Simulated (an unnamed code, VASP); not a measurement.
# One calculation of NbC, two programs

The input INCAR:

```
PREC = Accurate ; ENCUT = 600
EDIFF = 1E-6 ; ISMEAR = -1
SIGMA = 0.08 ; LREAL = False
LASPH = True ; NELM = 120
ALGO = Normal ; ISIF = 2
LWAVE = False ; LCHARG = False
GGA = PS ; NBANDS = 16
GGA_COMPAT = False
```

The input KPOINTS:

```
regular mesh
0
Gamma
  14 14 14
```

File POSCAR:

```
NbC
1.0
   -0.0220000000      2.1890000000      2.1890000000
    2.1890000000     -0.0220000000      2.1890000000
    2.1890000000      2.1890000000     -0.0220000000
Nb C
1 1
Direct
    0.0000000000      0.0000000000      0.0000000000
    0.5000000000      0.5000000000      0.5000000000
```

Input for the unnamed code:

```yaml
crystal:
  lattice:
    - [-0.022, 2.189, 2.189]
    - [2.189, -0.022, 2.189]
    - [2.189, 2.189, -0.022]
  atoms:
    - { symbol: Nb, position: [0.0, 0.0, 0.0] }
    - { symbol: C, position: [0.5, 0.5, 0.5] }
kpoints:
  mp_grid: { grid: [14, 14, 14] }
  band_path:
    path:
      - [0.0, 0.0, 0.0]
      - [0.5, 0.5, 0.5]
      - [0.2525443832, 0.5, 0.7474556168]
      - [-0.2525443832, 0.2525443832, 0.5]
      - [0.0, 0.0, 0.5]
      - [0.0, 0.0, 0.0]
      - [-0.3762721916, 0.0, 0.3762721916]
      - [0.0, 0.3762721916, 0.6237278084]
      - [0.0, 0.5, 0.5]
    npoints: 5
scf:
  occupations: { method: fermi_dirac, width: 0.08 }
hamiltonian:
  xc: pbesol
  pseudopotentials: { kind: all_electron, lapw: { basis_error: 0.00025 } }
output:
  forces: true
  stress: true
  eigenvalues: true
```

Change from the starting cell: equal xy, yz and zx shear strains of -1 %.

Alike in both runs: task single point; functional PBEsol; k mesh 14 × 14 × 14; occupations fermi-dirac, width 0.08 eV; no spin polarisation.

|  | VASP | unnamed code |
| --- | --- | --- |
| version | VASP 6.6.1 | unnamed code |
| potentials or method | VASP PAW PBE potentials, release 64 (Nb_sv, C), cutoff 600 eV | all-electron LAPW, scalar-relativistic |

The unnamed code gave:

```
pressure (GPa)                                                : 11.6
traceless stress, the component that is largest in VASP (GPa) : 1.83
```

Q: What did VASP give for the same quantities?

A: Pressure (GPa): 11.1; traceless stress, the component that is largest in VASP (GPa): 1.83.

VASP's potentials were made for PBE, not for PBEsol. The unnamed code ran all-electron here, and VASP with PAW potentials.

Time and hardware:

|  | unnamed code | VASP |
| --- | --- | --- |
| wall time | 38 s | not given |
| run on | 1 thread | 1 core |
| processor | Intel Xeon 6975P-C (Granite Rapids) | Intel Xeon Platinum 8559C (Emerald Rapids) |
| launch command | `dft run input.yaml --threads 1 --pin off --max-ram 3072MiB --backend cpu --events-out ev --progress --plain --runs-dir out` | `mpirun -np 1 vasp_std > vasp.out` |

Each time is that of a single run on a host shared with other jobs, which can slow it. A time includes anything else that the run computed. The unnamed code was a development build.
